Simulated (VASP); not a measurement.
# Ga6H (C2) in VASP: single point with PBE

Aim: the single point of Ga6H with PBE.

Everything below comes from runs of VASP 6.6.1. Logs are shortened: lines on timing, memory, paths and dates and some standing lists are left out, and cuts for length are marked.

## 1. The cell of the first run

It takes space group C2 (No. 5, monoclinic). Conventional cell: a = 8.490 Å, b = 6.125 Å, c = 6.169 Å, α = 90.00°, β = 131.18°, γ = 90.00°. Ga (site symmetry 1) has 1 H at 1.91 Å within 2.5 Å. Within 3.7 Å of Ga (site symmetry 1) lie 11 Ga at 2.77 to 3.44 Å and 2 H at 2.79 to 3.27 Å. Within 2.5 Å of Ga (site symmetry 2) lie 1 H at 1.89 Å. Ga (site symmetry 2) has 12 Ga at 2.79 to 3.74 Å and 2 H at 3.21 Å within 3.8 Å. H (site symmetry 2) has 3 Ga at 1.89 to 1.91 Å within 2.5 Å.

## 2. Single point, PBE

File INCAR:

```
PREC = Accurate
ENCUT = 500
EDIFF = 1E-6
ISMEAR = 0
SIGMA = 0.1
LREAL = F
LASPH = T
NELM = 120
ALGO = Normal
ISIF = 2
LWAVE = F
LCHARG = F
GGA = PE
NBANDS = 48
GGA_COMPAT = F
```

File KPOINTS:

```
Automatic mesh
0
Gamma
  8 8 8
```

File POSCAR:

```
Ga6H
1.0
   -3.0631129359      2.9388234870      3.0626603364
    3.0631129359     -2.9388234870      3.0626603364
    3.3467237538      3.2235307209     -3.0626603364
Ga H
6 1
Direct
    0.2710062044      0.6673668512      0.3456506306
    0.3958062029      0.3163354347      0.6772455914
    0.8217162206      0.9253555738      0.1543493694
    0.1390898433      0.7185606115      0.8227544086
    0.5549966596      0.3049966596      0.2500000000
    0.8703573297      0.1203573297      0.7500000000
    0.8636942060      0.6136942060      0.2500000000
```

Potentials or basis: VASP PAW PBE potentials, release 64 (Ga_d, H).

The run is started by

```console
cat potpaw_PBE.64/Ga_d/POTCAR potpaw_PBE.64/H/POTCAR > POTCAR
mpirun -np 1 vasp_std > vasp.out
```

OUTCAR:

```text
PREC = Accurate
   ENCUT = 500
   EDIFF = 1E-6
   ISMEAR = 0
   LREAL = F
   LASPH = T
   NELM = 120
   ISIF = 2
   GGA = PE

 ion  position               nearest neighbor table
   1  0.271  0.667  0.346-   6 2.79   5 2.80   4 2.86
   2  0.396  0.316  0.677-   5 2.77   6 2.83   3 2.86   4 2.90
   3  0.822  0.925  0.154-   6 2.79   5 2.80   2 2.86
   4  0.139  0.719  0.823-   5 2.77   6 2.83   1 2.86   2 2.90
   5  0.555  0.305  0.250-   7 1.89   4 2.77   2 2.77   1 2.80   3 2.80
   6  0.870  0.120  0.750-   1 2.79   3 2.79   2 2.83   4 2.83
   7  0.864  0.614  0.250-   5 1.89

  LATTYP: Found a base centered monoclinic cell.
 ALAT       =     8.4898396559
 B/A-ratio  =     0.7214883815
 C/A-ratio  =     0.7266187978
 COS(beta)  =    -0.6584084406

  Lattice vectors:

 A1 = (   3.0631129359,  -2.9388234870,   3.0626603364)
 A2 = (   3.0631129359,  -2.9388234870,  -3.0626603364)
 A3 = (   0.2836108179,   6.1623542079,   0.0000000000)

Analysis of symmetry for initial positions (statically):
=====================================================================
 Subroutine PRICEL returns:
 Original cell was already a primitive cell.

 Routine SETGRP: Setting up the symmetry group for a
 base centered monoclinic supercell.

 Subroutine GETGRP returns: Found  2 space group operations
 (whereof  1 operations were pure point group operations)
 out of a pool of  4 trial point group operations.

The static configuration has the point symmetry C_1 .
 The point group associated with its full space group is C_2 .

Analysis of symmetry for dynamics (positions and initial velocities):
=====================================================================
 Subroutine PRICEL returns:
 Original cell was already a primitive cell.

 Routine SETGRP: Setting up the symmetry group for a
 base centered monoclinic supercell.

 Subroutine GETGRP returns: Found  2 space group operations
 (whereof  1 operations were pure point group operations)
 out of a pool of  4 trial point group operations.

The dynamic configuration has the point symmetry C_1 .
 The point group associated with its full space group is C_2 .

 Subroutine INISYM returns: Found  2 space group operations
 (whereof  1 operations are pure point group operations),
 and found     1 'primitive' translations

----------------------------------------------------------------------------------------

                                     Primitive cell

  volume of cell :     120.7268

  direct lattice vectors                    reciprocal lattice vectors
    -3.063112936  2.938823487  3.062660336    -0.007222600  0.162608051  0.163256759
     3.063112936 -2.938823487  3.062660336     0.156329787 -0.007194786  0.163256759
     3.346723754  3.223530721 -3.062660336     0.149107187  0.155413265  0.000000000

  length of vectors
     5.234427637  5.234427637  5.565213251     0.230534842  0.226149368  0.215374642

  position of ions in fractional coordinates (direct lattice)
     0.271006204  0.667366851  0.345650631
     0.395806203  0.316335435  0.677245591
     0.821716221  0.925355574  0.154349369
     0.139089843  0.718560612  0.822754409
     0.554996660  0.304996660  0.250000000
     0.870357330  0.120357330  0.750000000
     0.863694206  0.613694206  0.250000000

  ion indices of the primitive-cell ions
   primitive index   ion index
                 1           1
                 2           2
                 3           3
                 4           4
                 5           5
                 6           6
                 7           7

----------------------------------------------------------------------------------------

 KPOINTS: Automatic mesh

Automatic generation of k-mesh.
 Grid dimensions read from file:
 generate k-points for:    8    8    8

 Generating k-lattice:

  Cartesian coordinates                     Fractional coordinates (reciprocal lattice)
    -0.000902825  0.020326006  0.020407095     0.125000000  0.000000000  0.000000000
     0.019541223 -0.000899348  0.020407095    -0.000000000  0.125000000  0.000000000
     0.018638398  0.019426658  0.000000000     0.000000000  0.000000000  0.125000000

  Length of vectors
     0.028816855  0.028268671  0.026921830

  Shift w.r.t. Gamma in fractional coordinates (k-lattice)
     0.000000000  0.000000000  0.000000000

 Subroutine IBZKPT returns following result:
 ===========================================

 Found    150 irreducible k-points:

 Following reciprocal coordinates:
            Coordinates               Weight
  0.000000  0.000000  0.000000      1.000000
  0.125000  0.000000 -0.000000      4.000000
  0.250000  0.000000 -0.000000      4.000000
  0.375000  0.000000 -0.000000      4.000000
  0.500000  0.000000 -0.000000      2.000000
 -0.000000  0.125000  0.000000      4.000000
[... 16 lines left out ...]
  0.125000  0.375000  0.000000      4.000000
  0.250000  0.375000  0.000000      4.000000
 [... further k-points ...]
   k-points           NKPTS =    150   k-points in BZ     NKDIM =    150   number of bands    NBANDS=     48
   number of dos      NEDOS =    301   number of ions     NIONS =      7
   total plane-waves  NPLWV =  67200
   dimension x,y,z NGX =    40 NGY =   40 NGZ =   42
   dimension x,y,z NGXF=    80 NGYF=   80 NGZF=   84
   ions per type =               6   1
   NGX,Y,Z   is equivalent  to a cutoff of  12.70, 12.70, 12.55 a.u.
   NGXF,Y,Z  is equivalent  to a cutoff of  25.41, 25.41, 25.09 a.u.
 SYSTEM =  unknown system
   PREC   = accura    normal or accurate (medium, high low for compatibility)
   ISTART =      0    job   : 0-new  1-cont  2-samecut
   ICHARG =      2    charge: 1-file 2-atom 10-const
   ISPIN  =      1    spin polarized calculation?
   LNONCOLLINEAR =      F non collinear calculations
   LSORBIT =      F    spin-orbit coupling
   LASPH  =      T    aspherical Exc in radial PAW
   ENCUT  =  500.0 eV  36.75 Ry    6.06 a.u.   9.54  9.54 10.15*2*pi/ulx,y,z
   NELM   =    120;   NELMIN=  2; NELMDL= -5     # of ELM steps
   EDIFF  = 0.1E-05   stopping-criterion for ELM
   LREAL  =      F    real-space projection
   EDIFFG = 0.1E-04   stopping-criterion for IOM
   NSW    =      0    number of steps for IOM
   IBRION =     -1    ionic relax: 0-MD 1-quasi-New 2-CG
   NFREE  =      0    steps in history (QN), initial steepest desc. (CG)
   ISIF   =      2    stress and relaxation
   ISYM   =      2    0-nonsym 1-usesym 2-fastsym
   POTIM  = 0.5000    time-step for ionic-motion
   TEBEG  =    0.0;   TEEND  =   0.0 temperature during run
   PSTRESS=    0.0 pullay stress
   NELECT =      79.0000    total number of electrons
   NUPDOWN=      -1.0000    fix difference up-down
   EMIN   =  10.00;   EMAX   =-10.00  energy-range for DOS
   EFERMI =   0.00;   METHOD = LEGACY
   ISMEAR =     0;   SIGMA  =   0.10  broadening in eV -4-tet -1-fermi 0-gaus
   EFERMI_NEDOS =   21; number of points for ismear=-14 and -15
   IALGO  =     38    algorithm
   IMIX   =      4    mixing-type and parameters
     AMIX     =   0.40;   BMIX     =  1.00
     AMIX_MAG =   1.60;   BMIX_MAG =  1.00
  volume/ion in A,a.u.               =      17.25       116.39
  Fermi-wavevector in a.u.,A,eV,Ry     =   1.421290  2.685848 27.484645  2.020064
  Thomas-Fermi vector in A             =   2.542115
   LORBIT       =      0    0 simple, 1 ext, 2 COOP (PROOUT), +10 PAW based schemes
   GGA     = PE    functional components
   LHFCALC =     F    Hartree Fock is set to
   AEXX    =    0.0000 exact exchange contribution
   IVDW    =     0    specifies the selected vdW correction
   LEPSILON=     F    determine dielectric tensor
   LRPA    =     F    only Hartree local field effects (RPA)
 non-spin polarized calculation
 Gauss-broadening in eV      SIGMA  =   0.10
  energy-cutoff  :      500.00
  volume of cell :      120.73
 maximum number of plane-waves:      3086
 NGX is ok and might be reduce to    40

 number of electron      78.9999993 magnetization

 Free energy of the ion-electron system (eV)
  ---------------------------------------------------
  ext. energy  EPLUGINS =         0.00000000
  ---------------------------------------------------
  free energy    TOTEN  =       -19.85630298 eV

  energy without entropy =      -19.84297802  energy(sigma->0) =      -19.84964050

 E-fermi :   5.1098     XC(G=0): -10.7885

 val. band max:        5.1067161109   @ k =   0.3750  -0.2500   0.1250
 cond. band min:       5.1177317769   @ k =  -0.1250  -0.1250   0.1250
 fundamental gap:      0.0110156660
 Fermi energy:         5.1097994656

 k-point     1 :       0.0000    0.0000    0.0000
  band No.  band energies     occupation
      1      -9.9209      2.00000
      2      -9.9014      2.00000
      3      -9.8977      2.00000
      4      -9.8877      2.00000
      5      -9.8735      2.00000
      6      -9.8647      2.00000
[... 40 lines left out ...]
     47      10.3250      0.00000
     48      10.4523      0.00000

 k-point     2 :       0.1250    0.0000   -0.0000
  band No.  band energies     occupation
      1      -9.9240      2.00000
      2      -9.9076      2.00000
      3      -9.8962      2.00000
      4      -9.8921      2.00000
      5      -9.8743      2.00000
      6      -9.8661      2.00000
[... 40 lines left out ...]
     47       9.9145      0.00000
     48      11.7145      0.00000

 k-point     3 :       0.2500    0.0000   -0.0000
  band No.  band energies     occupation
      1      -9.9300      2.00000
      2      -9.9128      2.00000
      3      -9.9023      2.00000
      4      -9.8914      2.00000
      5      -9.8826      2.00000
      6      -9.8689      2.00000
[... 1060 lines left out ...]
     47       9.8611      0.00000
     48      10.3157      0.00000

 k-point    24 :       0.2500    0.3750    0.0000
  band No.  band energies     occupation
      1      -9.9462      2.00000
      2      -9.9241      2.00000
      3      -9.9085      2.00000
      4      -9.8970      2.00000
      5      -9.8914      2.00000
      6      -9.8667      2.00000
[... 40 lines left out ...]
     47       9.4133      0.00000
     48      10.6942      0.00000

 [... further k-points ...]

------------------------ aborting loop because EDIFF is reached ----------------------------------------

  FORCE on cell =-STRESS in cart. coord.  units (eV):
  Direction    XX          YY          ZZ          XY          YZ          ZX
  --------------------------------------------------------------------------------------
  -------------------------------------------------------------------------------------
  Total        0.0655515      0.0995297      0.0729353      0.0035128      0.0000000      0.0000000
  in kB        0.8699401      1.3208689      0.9679311      0.0466181      0.0000000      0.0000000
  external PRESSURE =       1.0529134 kB  Pullay stress =       0.0000000 kB

 VOLUME and BASIS-vectors are now :
 -----------------------------------------------------------------------------
  energy-cutoff  :      500.00
  volume of cell :      120.73
      direct lattice vectors                 reciprocal lattice vectors
    -3.063112936  2.938823487  3.062660336    -0.007222600  0.162608051  0.163256759
     3.063112936 -2.938823487  3.062660336     0.156329787 -0.007194786  0.163256759
     3.346723754  3.223530721 -3.062660336     0.149107187  0.155413265  0.000000000

 POSITION                                       TOTAL-FORCE (eV/Angst)
 -----------------------------------------------------------------------------------
      2.37089     -0.05062      1.81531         0.001257      0.004166     -0.001550
      2.02313      2.41667      0.10687         0.003284      0.002229      0.003844
      0.83402      0.19297      4.87797        -0.001257     -0.004166     -0.001550
      4.52852      0.94921      0.10687        -0.003284     -0.002229      0.003844
      0.07090      1.54059      1.86820         0.000000     -0.000000      0.004322
      0.21271      4.62177      0.73723         0.000000      0.000000      0.001475
      0.07090      1.54059      3.75907        -0.000000      0.000000     -0.010385
 -----------------------------------------------------------------------------------
    total drift:                                0.000045     -0.000012      0.000173

  FREE ENERGIE OF THE ION-ELECTRON SYSTEM (eV)
  ---------------------------------------------------
  free  energy   TOTEN  =       -19.8563029754 eV

  energy  without entropy=      -19.8429780240  energy(sigma->0) =      -19.84964050
```

Run time: 11 min. Hardware: 1 thread of Intel Xeon Platinum 8488C (Sapphire Rapids), shared host; peak memory 0.64 GiB.

What came out:

```
Free energy            : -19.8563 eV
Pressure               : 0.1 GPa
Largest force          : 0.010 eV/Å
Band gap on the k mesh : zero (an odd number of electrons rules out a gap without spin polarisation)
```

Forces in eV/Å, atoms in the order of the input:
```
Ga   0.001  0.004 -0.002
Ga   0.003  0.002  0.004
Ga  -0.001 -0.004 -0.002
Ga  -0.003 -0.002  0.004
Ga   0.000  0.000  0.004
Ga   0.000  0.000  0.001
H    0.000  0.000 -0.010
```
